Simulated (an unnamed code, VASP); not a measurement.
**Two plane-wave programs on PtSO**

File POSCAR:

```
PtSO
1.0
    3.3429145617      0.0000000000      0.0000000000
   -1.6714572809      2.8950489331      0.0000000000
    0.0000000000      0.0000000000     29.1078253048
Pt O S
1 1 1
Direct
    0.0000000000      0.0000000000      0.3119033168
    0.3333333333      0.6666666667      0.3450409948
    0.6666666667      0.3333333333      0.2706413021
```

Contents of INCAR.step1:

```
ALGO = Normal
DIPOL = 0.5 0.5 0.309
EDIFF = 1E-4
ENCUT = 520
GGA = PE
IDIPOL = 3
ISMEAR = 0
LASPH = True
LCHARG = False
LDIPOL = True
LREAL = False
LWAVE = True
NBANDS = 18
NELM = 80
PREC = Accurate
SIGMA = 0.01
```

Contents of INCAR.step2:

```
ALGO = Normal
DIPOL = 0.5 0.5 0.309
EDIFF = 1E-6
ENCUT = 520
IDIPOL = 3
ISIF = 2
ISMEAR = 0
ISTART = 1
LASPH = True
LCHARG = False
LDIPOL = True
LMIXTAU = True
LREAL = False
LWAVE = False
METAGGA = R2SCAN
NBANDS = 18
NELM = 80
PREC = Accurate
SIGMA = 0.01
```

The input KPOINTS:

```
k-points
0
Gamma
  12 12 1
```

Input for the unnamed code:

```yaml
crystal:
  lattice:
    - [3.3429145617, 0.0, 0.0]
    - [-1.6714572809, 2.8950489331, 0.0]
    - [0.0, 0.0, 29.1078253048]
  atoms:
    - { symbol: Pt, position: [0.0, 0.0, 0.3119033168] }
    - { symbol: O, position: [0.3333333333, 0.6666666667, 0.3450409948] }
    - { symbol: S, position: [0.6666666667, 0.3333333333, 0.2706413021] }
  periodic: [true, true, false]
kpoints:
  mp_grid: { grid: [12, 12, 1] }
  band_path:
    path:
      - [0.0, 0.0, 0.0]
      - [0.5, 0.0, 0.0]
      - [0.3333333333, 0.3333333333, 0.0]
      - [-0.109375, 0.21875, 0.0]
    npoints: 1
hamiltonian:
  xc: r2scan
scf:
  occupations: { method: fixed }
  n_extra_bands: 4
output:
  forces: true
  stress: true
  eigenvalues: true
  write_density: true
  write_potential: true
  elf: true
  volumetric_format: npy
```

Alike in both runs: task single point; functional r2SCAN; k mesh 12 × 12 × 1; no spin polarisation.

|  | VASP | unnamed code |
| --- | --- | --- |
| version | VASP 6.6.1 | unnamed code |
| potentials or method | VASP PAW PBE potentials, release 64 (Pt, O, S) | plane waves, PAW |
| plane-wave cutoff (eV) | 520 | 500 |
| occupations | gaussian, width 0.01 eV | fixed |
| valence electrons in the cell | 22 | 30 |

The unnamed code gave:

| Quantity | Value |
| --- | --- |
| gap on the k mesh at the Fermi level (eV) | 1.53 |
| rms of the force components (eV/Å) | 0.001 |

Question: What did VASP give for the same quantities?

Answer: gap on the k mesh at the Fermi level (eV): 1.50; rms of the force components (eV/Å): 0.028.

VASP's potentials were made for PBE, not for r2SCAN. Atom by atom the forces differ by 0.027 eV/Å (rms over components). VASP's potentials hold 22 valence electrons a cell and the unnamed code's 30, so a difference there can come from the potentials and not from the codes. The unnamed code's warnings: xc potential rough in thin density.

Neither program's run includes spin-orbit coupling.

How long it took:

|  | unnamed code | VASP |
| --- | --- | --- |
| wall time | 8.9 s | not given |
| run on | 4 threads | 1 core |
| processor | Arm Neoverse V2 | Intel Xeon 6975P-C (Granite Rapids) |
| launch command | `dft run input.yaml --threads 4 --pin off --max-ram 5529MiB --backend cpu --events-out ev --progress --plain --runs-dir out` | `mpirun -np 1 vasp_std > vasp.out` |

Each time is that of a single run on a host shared with other jobs, which can slow it. A run may also have computed things that aren't shown. The unnamed code was a development build.
